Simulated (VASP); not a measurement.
# Zr5Cl (P-6m2) in VASP: a series of runs

Zr5Cl is run at these levels: PBE; tasks: relaxation of shape and atoms at fixed volume, relaxation of cell and atoms, single point.

All numbers are computed with VASP 6.6.1; they aren't measurements. Logs are shortened: lines on timing, memory, paths and dates and some standing lists are left out, and cuts for length are marked.

## 1. The cell of the first run

It takes space group P-6m2 (No. 187, hexagonal). The conventional cell has a = 3.151 Å, b = 3.151 Å, c = 13.915 Å, α = 90.00°, β = 90.00°, γ = 120.00°. Within 3.5 Å of Zr (site symmetry 3m) lie 3 Cl at 2.68 Å and 9 Zr at 3.09 to 3.15 Å. Within 4.1 Å of Zr (site symmetry 3m) lie 12 Zr at 3.09 to 3.15 Å. Within 4.1 Å of Zr (site symmetry -6m2) lie 12 Zr at 3.09 to 3.15 Å. Within 3.5 Å of Cl (site symmetry -6m2) lie 6 Zr at 2.68 Å and 6 Cl at 3.15 Å.

## 2. Relaxation of shape and atoms at fixed volume, PBE (19.94 Å³/atom)

The input, INCAR:

```
SYSTEM = Zr5Cl
ALGO = Normal
EDIFF = 1E-6
EDIFFG = -0.01
ENCUT = 600
GGA = PE
IBRION = 2
ISIF = 4
ISMEAR = 0
LASPH = .TRUE.
LCHARG = .FALSE.
LREAL = .FALSE.
LWAVE = .FALSE.
NELM = 80
NSW = 50
PREC = Accurate
SIGMA = 0.1
```

The input, KPOINTS:

```
k-points
0
G
  12 12 2
  0 0 0
```

The input, POSCAR:

```
Zr5Cl
1.0
    3.1505300065      0.0000000000      0.0000000000
   -1.5752650033      2.7284390210      0.0000000000
    0.0000000000      0.0000000000     13.9151624052
Zr Cl
5 1
Direct
    0.3333333333      0.6666666667      0.1412531897
    0.0000000000      0.0000000000      0.3207747870
    0.3333333333      0.6666666667      0.8587468103
    0.0000000000      0.0000000000      0.6792252130
    0.3333333333      0.6666666667      0.5000000000
    0.0000000000      0.0000000000      0.0000000000
```

Potentials or basis: VASP PAW PBE potentials, release 64 (Zr_sv, Cl).

Run with:

```
cat potpaw_PBE.64/Zr_sv/POTCAR potpaw_PBE.64/Cl/POTCAR > POTCAR
mpirun -np 1 vasp_std > vasp.out
```

OUTCAR:

```text
SYSTEM = Zr5Cl
   EDIFF = 1E-6
   EDIFFG = -0.01
   ENCUT = 600
   GGA = PE
   IBRION = 2
   ISIF = 4
   ISMEAR = 0
   LASPH = .TRUE.
   LREAL = .FALSE.
   NELM = 80
   NSW = 50
   PREC = Accurate

 ion  position               nearest neighbor table
   1  0.333  0.667  0.141-   6 2.68   6 2.68   6 2.68   2 3.09   2 3.09   2 3.09
   2  0.000  0.000  0.321-   5 3.09   5 3.09   5 3.09   1 3.09   1 3.09   1 3.09
   3  0.333  0.667  0.859-   6 2.68   6 2.68   6 2.68   4 3.09   4 3.09   4 3.09
   4  0.000  0.000  0.679-   5 3.09   5 3.09   5 3.09   3 3.09   3 3.09   3 3.09
   5  0.333  0.667  0.500-   2 3.09   4 3.09   2 3.09   4 3.09   2 3.09   4 3.09
   6  0.000  0.000  0.000-   1 2.68   3 2.68   1 2.68   3 2.68   1 2.68   3 2.68

  LATTYP: Found a hexagonal cell.
 ALAT       =     3.1505300065
 C/A-ratio  =     4.4167687267

  Lattice vectors:

 A1 = (   3.1505300065,   0.0000000000,   0.0000000000)
 A2 = (  -1.5752650033,   2.7284390210,   0.0000000000)
 A3 = (   0.0000000000,   0.0000000000,  13.9151624052)

Analysis of symmetry for initial positions (statically):
=====================================================================
 Subroutine PRICEL returns:
 Original cell was already a primitive cell.

 Routine SETGRP: Setting up the symmetry group for a
 hexagonal supercell.

 Subroutine GETGRP returns: Found 12 space group operations
 (whereof 12 operations were pure point group operations)
 out of a pool of 24 trial point group operations.

The static configuration has the point symmetry D_3h.

Analysis of symmetry for dynamics (positions and initial velocities):
=====================================================================
 Subroutine PRICEL returns:
 Original cell was already a primitive cell.

 Routine SETGRP: Setting up the symmetry group for a
 hexagonal supercell.

 Subroutine GETGRP returns: Found 12 space group operations
 (whereof 12 operations were pure point group operations)
 out of a pool of 24 trial point group operations.

The dynamic configuration has the point symmetry D_3h.

 Subroutine INISYM returns: Found 12 space group operations
 (whereof 12 operations are pure point group operations),
 and found     1 'primitive' translations

----------------------------------------------------------------------------------------

                                     Primitive cell

  volume of cell :     119.6151

  direct lattice vectors                    reciprocal lattice vectors
     3.150530006  0.000000000  0.000000000     0.317406912  0.183254966  0.000000000
    -1.575265003  2.728439021  0.000000000     0.000000000  0.366509932  0.000000000
[... 107 lines left out ...]
   EFERMI =   0.00;   METHOD = LEGACY
   ISMEAR =     0;   SIGMA  =   0.10  broadening in eV -4-tet -1-fermi 0-gaus
   EFERMI_NEDOS =   21; number of points for ismear=-14 and -15
   IALGO  =     38    algorithm
   IMIX   =      4    mixing-type and parameters
     AMIX     =   0.40;   BMIX     =  1.00
     AMIX_MAG =   1.60;   BMIX_MAG =  1.00
  volume/ion in A,a.u.               =      19.94       134.53
  Fermi-wavevector in a.u.,A,eV,Ry     =   1.349494  2.550174 24.778043  1.821135
  Thomas-Fermi vector in A             =   2.477076
   LORBIT       =      0    0 simple, 1 ext, 2 COOP (PROOUT), +10 PAW based schemes
   GGA     = PE    functional components
   LHFCALC =     F    Hartree Fock is set to
   AEXX    =    0.0000 exact exchange contribution
   IVDW    =     0    specifies the selected vdW correction
   LEPSILON=     F    determine dielectric tensor
   LRPA    =     F    only Hartree local field effects (RPA)
 conjugate gradient relaxation of ions
 non-spin polarized calculation
 Gauss-broadening in eV      SIGMA  =   0.10
  energy-cutoff  :      600.00
  volume of cell :      119.62
 maximum number of plane-waves:      4019
 NGX is ok and might be reduce to    28

--------------------------------------- Ionic step        1  -------------------------------------------

 number of electron      66.9999999 magnetization

 Free energy of the ion-electron system (eV)
  ---------------------------------------------------
  ext. energy  EPLUGINS =         0.00000000
  ---------------------------------------------------
  free energy    TOTEN  =       -45.76995988 eV

  energy without entropy =      -45.73829326  energy(sigma->0) =      -45.75412657

------------------------ aborting loop because EDIFF is reached ----------------------------------------

  FORCE on cell =-STRESS in cart. coord.  units (eV):
  Direction    XX          YY          ZZ          XY          YZ          ZX
  --------------------------------------------------------------------------------------
  -------------------------------------------------------------------------------------
  Total        7.8107869      7.8107869      8.1012279     -0.0000000      0.0000000      0.0000000
  in kB      104.6210857    104.6210857    108.5113791     -0.0000000      0.0000000      0.0000000
  external PRESSURE =     105.9178501 kB  Pullay stress =       0.0000000 kB
[... 67 lines left out ...]
--------------------------------------- Ionic step        3  -------------------------------------------

 number of electron      66.9999999 magnetization

 Free energy of the ion-electron system (eV)
  ---------------------------------------------------
  ext. energy  EPLUGINS =         0.00000000
  ---------------------------------------------------
  free energy    TOTEN  =       -45.77048020 eV

  energy without entropy =      -45.73879428  energy(sigma->0) =      -45.75463724

 E-fermi :  10.3127     XC(G=0): -11.5231

 val. band max:       10.3078314106   @ k =   0.0833   0.0833   0.0000
 cond. band min:      10.3198585947   @ k =   0.1667   0.1667   0.0000
 fundamental gap:      0.0120271840
 Fermi energy:        10.3126847225

 k-point     1 :       0.0000    0.0000    0.0000
  band No.  band energies     occupation
      1     -38.6592      2.00000
      2     -38.6558      2.00000
      3     -38.2607      2.00000
      4     -38.1783      2.00000
      5     -38.1044      2.00000
      6     -17.1593      2.00000
[... 1021 lines left out ...]
     39      11.6290      0.00000
     40      12.0143      0.00000

 [... further k-points ...]

------------------------ aborting loop because EDIFF is reached ----------------------------------------

  FORCE on cell =-STRESS in cart. coord.  units (eV):
  Direction    XX          YY          ZZ          XY          YZ          ZX
  --------------------------------------------------------------------------------------
  -------------------------------------------------------------------------------------
  Total        7.8922340      7.8922340      7.8573663     -0.0000000     -0.0000000     -0.0000000
  in kB      105.7120227    105.7120227    105.2449900     -0.0000000     -0.0000000     -0.0000000
  external PRESSURE =     105.5563451 kB  Pullay stress =       0.0000000 kB
[... 21 lines left out ...]
  FREE ENERGIE OF THE ION-ELECTRON SYSTEM (eV)
  ---------------------------------------------------
  free  energy   TOTEN  =       -45.7704802027 eV

  energy  without entropy=      -45.7387942820  energy(sigma->0) =      -45.75463724

 reached required accuracy - stopping structural energy minimisation
```

OSZICAR:

```text
N       E                     dE             d eps       ncg     rms          rms(c)
DAV:   1     0.774418646585E+03    0.77442E+03   -0.38289E+04  3040   0.185E+03
DAV:   2     0.242622625142E+02   -0.75016E+03   -0.73473E+03  3384   0.521E+02
DAV:   3    -0.428796323705E+02   -0.67142E+02   -0.65504E+02  5000   0.114E+02
[... 25 lines left out ...]
DAV:   2    -0.457705488735E+02    0.16748E-03   -0.10564E-03  3784   0.180E-01    0.494E-02
DAV:   3    -0.457705578108E+02   -0.89374E-05   -0.63945E-04  4016   0.109E-01    0.416E-02
DAV:   4    -0.457704806406E+02    0.77170E-04   -0.37734E-04  3968   0.795E-02    0.110E-02
DAV:   5    -0.457704813478E+02   -0.70722E-06   -0.34979E-05  3352   0.297E-02    0.719E-03
DAV:   6    -0.457704802156E+02    0.11322E-05   -0.90161E-06  2840   0.171E-02    0.361E-03
DAV:   7    -0.457704802027E+02    0.12863E-07   -0.61071E-07  2208   0.499E-03
   3 F= -.45770480E+02 E0= -.45754637E+02  d E =-.520323E-03
```

Wall time 11 min (1 thread of Intel Xeon 8259CL, shared host); peak memory 0.37 GiB.

Results:

- Free energy: -45.7705 eV
- Energy gained by relaxing: 0.1 meV/atom
- Ionic steps: 3
- Pressure after relaxing: 10.6 GPa
- Largest force after relaxing: 0.010 eV/Å
- Band gap on the k mesh: zero (an odd number of electrons rules out a gap without spin polarisation)

Forces on the atoms (eV/Å):
```
Zr   0.000  0.000 -0.003
Zr   0.000  0.000  0.010
Zr   0.000  0.000  0.003
Zr   0.000  0.000 -0.010
Zr   0.000  0.000  0.000
Cl   0.000  0.000  0.000
```

The path:
| step | energy change (eV) | largest force (eV/Å) | pressure (GPa) | volume (Å³) |
| --- | --- | --- | --- | --- |
| 1 | 0.0000 | 0.0453 | 10.59 | 119.62 |
| 2 | -0.0005 | 0.0205 | 10.57 | 119.62 |
| 3 | -0.0005 | 0.0099 | 10.56 | 119.62 |

Final structure:
```
Zr Cl
1.0
     3.14700    0.00000    0.00000
    -1.57350    2.72538    0.00000
     0.00000    0.00000   13.94639
Zr Cl
5 1
Direct
  0.33333 0.66667 0.14111
  0.00000 0.00000 0.32100
  0.33333 0.66667 0.85889
  0.00000 0.00000 0.67900
  0.33333 0.66667 0.50000
  0.00000 0.00000 0.00000
```

## 3. Relaxation of cell and atoms, PBE

This run uses another cell than the first one, of 21.91 Å³/atom.

The input, INCAR:

```
PREC = Accurate ; ENCUT = 600
EDIFF = 1E-6 ; ISMEAR = 0
SIGMA = 0.1 ; LREAL = F
LASPH = T ; NELM = 80
ALGO = Normal ; ISIF = 3
LWAVE = F ; LCHARG = F
GGA = PE ; IBRION = 2
NSW = 80 ; EDIFFG = -0.001
```

The input, KPOINTS:

```
Automatic mesh
0
Gamma
  12 12 2
```

The input, POSCAR:

```
Zr5Cl
1.0
    3.2524000583      0.0000000000      0.0000000000
   -1.6262000292      2.8166610737      0.0000000000
    0.0000000000      0.0000000000     14.3484902635
Zr Cl
5 1
Direct
    0.3333333333      0.6666666667      0.1424205991
    0.0000000000      0.0000000000      0.3205599317
    0.3333333333      0.6666666667      0.8575794009
    0.0000000000      0.0000000000      0.6794400683
    0.3333333333      0.6666666667      0.5000000000
    0.0000000000      0.0000000000      0.0000000000
```

Potentials or basis: VASP PAW PBE potentials, release 64 (Zr_sv, Cl).

Run with:

```
cat potpaw_PBE.64/Zr_sv/POTCAR potpaw_PBE.64/Cl/POTCAR > POTCAR
mpirun -np 1 vasp_std > vasp.out
```

It took 49 min on 1 thread of Intel Xeon 8259CL, shared host; peak memory 0.39 GiB.

Results (log left out):

| Quantity | Value |
| --- | --- |
| Free energy | -46.1383 eV |
| Relaxed volume | 21.93 Å³/atom |
| Relaxed cell | a = 3.253 Å, b = 3.253 Å, c = 14.358 Å, α = 90.00°, β = 90.00°, γ = 120.00° |
| Space group after relaxing (to 0.1 Å) | P-6m2 (No. 187) |
| Energy gained by relaxing | 0.0 meV/atom |
| Ionic steps | 20 |
| Pressure after relaxing | 0.0 GPa |
| Band gap on the k mesh | zero (an odd number of electrons rules out a gap without spin polarisation) |

Step by step:
| step | energy change (eV) | largest force (eV/Å) | pressure (GPa) | volume (Å³) |
| --- | --- | --- | --- | --- |
| 1 | 0.0000 | 0.0217 | 0.06 | 131.45 |
| 2 | -0.0001 | 0.0186 | -0.05 | 131.61 |
| 3 | -0.0001 | 0.0190 | -0.06 | 131.60 |
| 4 | -0.0001 | 0.0193 | -0.04 | 131.57 |
| 5 | -0.0001 | 0.0103 | -0.01 | 131.55 |
| 6 | -0.0001 | 0.0074 | 0.01 | 131.53 |
| 7 | -0.0001 | 0.0071 | 0.02 | 131.53 |
| 8 | -0.0001 | 0.0067 | 0.00 | 131.54 |
| 9 | -0.0001 | 0.0053 | 0.00 | 131.54 |
| 10 | -0.0001 | 0.0060 | 0.00 | 131.54 |
| 11 | -0.0001 | 0.0066 | 0.01 | 131.53 |
| 12 | -0.0001 | 0.0067 | 0.01 | 131.56 |
| 13 | -0.0001 | 0.0055 | -0.01 | 131.62 |
| 14 | -0.0001 | 0.0052 | -0.03 | 131.60 |
| 15 | -0.0001 | 0.0059 | -0.02 | 131.58 |
| 16 | -0.0001 | 0.0034 | 0.02 | 131.53 |
| 17 | -0.0001 | 0.0041 | 0.02 | 131.54 |
| 18 | -0.0001 | 0.0044 | 0.01 | 131.55 |
| 19 | -0.0001 | 0.0013 | 0.00 | 131.56 |
| 20 | -0.0001 | 0.0006 | 0.00 | 131.56 |

Final structure:
```yaml
crystal:
  lattice:
    - [3.25277, 0.00000, 0.00000]
    - [-1.62639, 2.81698, 0.00000]
    - [0.00000, 0.00000, 14.35815]
  atoms:
    - { symbol: Zr, position: [0.33333, 0.66667, 0.14277] }
    - { symbol: Zr, position: [0.00000, 0.00000, 0.32067] }
    - { symbol: Zr, position: [0.33333, 0.66667, 0.85723] }
    - { symbol: Zr, position: [0.00000, 0.00000, 0.67933] }
    - { symbol: Zr, position: [0.33333, 0.66667, 0.50000] }
    - { symbol: Cl, position: [0.00000, 0.00000, 0.00000] }
```

Levels at points of the mesh, in eV from the Fermi level:
| k point | band 31 | band 32 | band 33 | band 34 | band 35 | band 36 |
| --- | --- | --- | --- | --- | --- | --- |
| (0.00, 0.00, 0.00) | 0.45 | 0.47 | 0.47 | 0.67 | 0.69 | 0.69 |
| (0.50, 0.00, 0.00) | -1.35 | -0.92 | -0.75 | 0.61 | 0.70 | 1.01 |
| (0.00, 0.00, 0.50) | 0.17 | 0.50 | 0.50 | 0.50 | 0.76 | 0.76 |
| (0.50, 0.00, 0.50) | -1.20 | -0.91 | -0.53 | 0.60 | 0.77 | 0.90 |

## 4. Single point, PBE

This run uses another cell than the first one, of 29.09 Å³/atom.

The input, INCAR:

```
ALGO = Normal ; EDIFF = 1E-6
ENCUT = 500 ; GGA = PE
GGA_COMPAT = F ; ISIF = 2
ISMEAR = 0 ; LASPH = T
LCHARG = F ; LREAL = F
LWAVE = F ; NBANDS = 42
NELM = 120 ; PREC = Accurate
SIGMA = 0.2
```

The input, KPOINTS:

```
k-points
0
Gamma
  4 4 3
```

The input, POSCAR:

```
Zr5Cl
1.0
    4.9053687523      0.0000000000      0.0000000000
   -2.4526843762      4.2481739544      0.0000000000
    0.0000000000      0.0000000000      8.3768309107
Zr Cl
5 1
Direct
    0.6666666667      0.3333333333      0.1530063704
    0.6666666667      0.3333333333      0.8469936296
    0.6666666667      0.3333333333      0.5000000000
    0.0000000000      0.0000000000      0.7938988903
    0.0000000000      0.0000000000      0.2061011097
    0.0000000000      0.0000000000      0.5000000000
```

Run with:

```
cat potpaw_PBE.64/Zr_sv/POTCAR potpaw_PBE.64/Cl/POTCAR > POTCAR
mpirun -np 1 vasp_std > vasp.out
```

Wall time 2.2 min (1 thread of Intel Xeon 8481C, shared host); peak memory 0.27 GiB.

Results (log left out):

* Free energy: -38.8143 eV
* Pressure: -0.1 GPa
* Largest force: 0.097 eV/Å
* Band gap on the k mesh: zero (an odd number of electrons rules out a gap without spin polarisation)

Forces in eV/Å, atoms in the order of the input:
```
Zr   0.000  0.000  0.097
Zr   0.000  0.000 -0.097
Zr   0.000  0.000  0.000
Zr   0.000  0.000  0.043
Zr   0.000  0.000 -0.043
Cl   0.000  0.000  0.000
```

Stress tensor (GPa, compression positive):
```
-0.28  0.00  0.00
 0.00 -0.28  0.00
 0.00  0.00  0.26
```

Levels at points of the mesh, in eV from the Fermi level:
| k point | band 29 | band 30 | band 31 | band 32 | band 33 | band 34 | band 35 | band 36 | band 37 | band 38 |
| --- | --- | --- | --- | --- | --- | --- | --- | --- | --- | --- |
| (0.00, 0.00, 0.00) | -0.94 | -0.93 | -0.93 | -0.79 | 0.30 | 0.30 | 0.70 | 0.70 | 0.96 | 1.13 |
| (0.50, 0.00, 0.00) | -1.21 | -1.06 | -1.01 | -0.44 | -0.36 | -0.27 | -0.27 | 0.24 | 0.27 | 1.01 |

Caveat: the k points lie up to 0.37 Å⁻¹ apart, too coarse for converged energies and pressures of a metal.

## 5. Summary

```csv
task,cell,k mesh,cutoff (eV),smearing,gap on the mesh (eV),pressure (GPa),largest force (eV/Å)
relaxation of shape and atoms at fixed volume,"relaxed from a = 3.151, b = 3.151, c = 13.915 Å, angles 90.0, 90.0, 120.0°, 6 atoms, atomic positions A",12 × 12 × 2,600,gaussian 0.1 eV,none,10.6,0.01
relaxation of cell and atoms,"relaxed from a = 3.252, b = 3.252, c = 14.348 Å, angles 90.0, 90.0, 120.0°, 6 atoms, atomic positions B",12 × 12 × 2,600,gaussian 0.1 eV,none,0.0,-
single point,"a = 4.905, b = 4.905, c = 8.377 Å, angles 90.0, 90.0, 120.0°, 6 atoms, atomic positions C",4 × 4 × 3,500,gaussian 0.2 eV,none,-0.1,0.10
```

Alike in all rows: level PBE; potentials or basis VASP PAW PBE potentials, release 64 (Zr_sv, Cl); no spin polarisation.

Caveats: some runs use coarse meshes.

Total energies depend on the potentials used, so only differences within one code and one set of settings carry meaning.

The gap in the log of VASP goes by the Fermi energy; the results here count the filled bands.